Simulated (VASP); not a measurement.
Here is a VASP 6.6.1 calculation.

Contents of INCAR:

```
SYSTEM = Ga2SbN
  PREC = Accurate
  ENCUT = 600
  EDIFF = 1E-7
  ISMEAR = 0
  SIGMA = 0.1
  LREAL = .FALSE.
  LASPH = .TRUE.
  NELM = 120
  ALGO = Normal
  ISIF = 3
  LWAVE = .FALSE.
  LCHARG = .FALSE.
  GGA = PE
  IBRION = 2
  NSW = 100
  EDIFFG = -0.005
  GGA_COMPAT = .FALSE.
  NELMIN = 4
```

File KPOINTS:

```
regular mesh
0
G
  12 12 6
  0 0 0
```

POSCAR

```
Ga2SbN
1.0
    3.7038600352      0.0000000000      0.0000000000
   -1.8519300176      3.2076368825      0.0000000000
    0.0000000000      0.0000000000      6.6549889529
Ga Sb N
2 1 1
Direct
    0.3333333333      0.6666666667      0.0797082473
    0.6666666667      0.3333333333      0.4393526272
    0.6666666667      0.3333333333      0.8576922202
    0.3333333333      0.6666666667      0.3732469054
```

Potentials or basis: VASP PAW PBE potentials, release 64 (Ga_d, Sb, N).

The run is started by

```sh
$ cat potpaw_PBE.64/Ga_d/POTCAR potpaw_PBE.64/Sb/POTCAR potpaw_PBE.64/N/POTCAR > POTCAR
$ mpirun -np 1 vasp_std > vasp.out
```

Question: Predict the relaxed volume.

Answer: 19.89 Å³/atom.

Question: What does it give for the band gap on the k mesh?

Answer: Zero (bands 18 and 19 overlap by 1.63 eV).

Question: Estimate the relaxed cell.

Answer: a = 3.710 Å, b = 3.710 Å, c = 6.675 Å, α = 90.00°, β = 90.00°, γ = 120.00°.

Question: Estimate the space group after relaxing (to 0.1 Å).

Answer: P3m1 (No. 156).

Forces in eV/Å, atoms in the order of the input:
```
Ga   0.000  0.000  0.004
Ga   0.000  0.000 -0.001
Sb   0.000  0.000 -0.003
N    0.000  0.000  0.000
```

Caveat: spin-orbit coupling is left out, which moves the levels of the heavy elements.

Run time: the PBE cell relaxation behind this (4 atoms in its input) took 15 min (wall time) on one MPI rank of virtual AMD Turin. The host was shared with other jobs.
